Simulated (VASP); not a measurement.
SnS:

```
Sn S
1.0
    11.32000    0.00000    0.00000
     0.00000    4.05000    0.00000
     0.00000    0.00000    4.24200
Sn S
4 4
Direct
  0.62200 0.25000 0.59810
  0.87800 0.75000 0.09810
  0.12200 0.25000 0.90190
  0.37800 0.75000 0.40190
  0.35070 0.25000 0.97900
  0.14930 0.75000 0.47900
  0.85070 0.25000 0.52100
  0.64930 0.75000 0.02100
```

```yaml
Program: VASP 6.6.1
Task: relaxation of cell and atoms
Functional: PBE
Potentials_or_basis: VASP PAW PBE potentials, release 64 (Sn_d, S)
Cutoff: 500 eV
k_mesh: 4 × 8 × 6
Occupations: gaussian, width 0.02 eV
Spin: no spin polarisation
```

At the start: pressure 1.4 GPa; volume 24.31 Å³/atom.

Where does the relaxation end?

Over 36 steps the energy falls by 6.8 meV/atom and the volume is 25.54 Å³/atom (+5.1 %); space group Pnma (No. 62, to 0.1 Å) before and after.

The path:
```tsv
step	energy change (eV)	largest force (eV/Å)	pressure (GPa)	volume (Å³)
1	0.0000	0.1157	1.40	194.48
2	-0.0208	0.1890	-0.40	200.52
3	-0.0229	0.1411	-0.01	199.08
4	-0.0280	0.1182	0.02	199.60
5	-0.0383	0.0465	0.10	201.18
6	-0.0341	0.1239	0.37	204.35
7	-0.0406	0.0536	0.19	202.36
8	-0.0444	0.0296	-0.06	204.18
9	-0.0445	0.0360	-0.12	204.65
10	-0.0458	0.0496	0.01	204.40
11	-0.0463	0.0634	0.13	204.19
12	-0.0472	0.0482	0.06	204.47
13	-0.0478	0.0328	-0.05	204.93
14	-0.0483	0.0308	-0.03	204.88
15	-0.0495	0.0240	0.05	204.70
16	-0.0496	0.0454	0.21	204.35
17	-0.0499	0.0306	0.13	204.52
18	-0.0504	0.0246	0.03	204.88
19	-0.0506	0.0211	-0.03	205.10
20	-0.0505	0.0344	-0.15	205.54
21	-0.0506	0.0244	-0.07	205.24
22	-0.0509	0.0231	-0.04	205.16
23	-0.0513	0.0334	0.02	204.96
24	-0.0514	0.0372	0.04	204.88
25	-0.0517	0.0309	-0.02	204.98
26	-0.0519	0.0268	-0.10	205.12
27	-0.0523	0.0273	-0.06	204.90
28	-0.0530	0.0294	0.05	204.24
29	-0.0525	0.0331	0.27	202.92
30	-0.0531	0.0302	0.12	203.84
31	-0.0534	0.0227	0.07	203.87
32	-0.0535	0.0173	-0.01	203.94
33	-0.0535	0.0169	0.01	203.93
34	-0.0536	0.0157	0.00	203.97
35	-0.0538	0.0125	0.01	204.08
36	-0.0541	0.0072	0.01	204.31
```

Final structure:
```xyz
8
Lattice="11.4163 0.0000 0.0000 0.0000 4.0199 0.0000 0.0000 0.0000 4.4519" Properties=species:S:1:pos:R:3 pbc="T T T"
Sn    7.0926    1.0050    2.7956
Sn   10.0318    3.0149    0.5697
Sn    1.3844    1.0050    3.8822
Sn    4.3237    3.0149    1.6563
S     3.9989    1.0050    4.3566
S     1.7092    3.0149    2.1306
S     9.7071    1.0050    2.3212
S     7.4173    3.0149    0.0953
```

Cost: a run of the PBE cell relaxation behind this (8 atoms in its input) took 40 min on 4 MPI ranks of Intel Xeon Platinum 8488C (Sapphire Rapids). The command was `mpirun -np 4 vasp_std > vasp.out`. The host was shared with other jobs, which can slow a run.
